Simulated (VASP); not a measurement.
Set up this calculation in VASP 6.6.1, as the native input.

| Item | Value |
| --- | --- |
| Task | single point |
| Functional | PBE |
| Potentials or basis | VASP PAW PBE potentials, release 64 (Ba_sv, Zr_sv, O) |
| Cutoff | 600 eV |
| k mesh | 6 × 6 × 6 |
| Occupations | gaussian, width 0.02 eV |
| Spin | no spin polarisation |
| Dipole correction | no |
| Further INCAR settings | ALGO = Normal; EDIFF = 1e-06; NBANDS = 28 |

The structure of BaZrO3 lies in POSCAR:

```
BaZrO3
1.0
    4.2266947412      0.0000000000      0.0000000000
    0.0000000000      4.2266947412      0.0000000000
    0.0000000000      0.0000000000      4.2266947412
Ba Zr O
1 1 3
Direct
    0.0000000000      0.0000000000      0.0000000000
    0.5000000000      0.5000000000      0.5000000000
    0.0000000000      0.5000000000      0.5000000000
    0.5000000000      0.0000000000      0.5000000000
    0.5000000000      0.5000000000      0.0000000000
```

These files were run (other wordings do the same):

INCAR

```
SYSTEM = BaZrO3
ALGO = Normal
EDIFF = 1E-6
ENCUT = 600
GGA = PE
GGA_COMPAT = .False.
ISIF = 2
ISMEAR = 0
LASPH = .True.
LCHARG = .False.
LREAL = .False.
LWAVE = .False.
NBANDS = 28
NELM = 120
PREC = Accurate
SIGMA = 0.02
```

KPOINTS

```
k-points
0
Gamma
  6 6 6
  0 0 0
```

Potentials or basis: VASP PAW PBE potentials, release 64 (Ba_sv, Zr_sv, O).

Command:

```bash
$ cat potpaw_PBE.64/Ba_sv/POTCAR potpaw_PBE.64/Zr_sv/POTCAR potpaw_PBE.64/O/POTCAR > POTCAR
$ mpirun -np 1 vasp_std > vasp.out
```

It gave:

```
Pressure               : 0.8 GPa
Band gap on the k mesh : 3.13 eV (least direct gap 3.38 eV)
```

Caveat: spin-orbit coupling is left out, which moves the levels of the heavy elements.

Wall time 55 s on 1 thread of Intel Xeon 8481C, with other jobs on the host, peak memory 0.23 GiB.
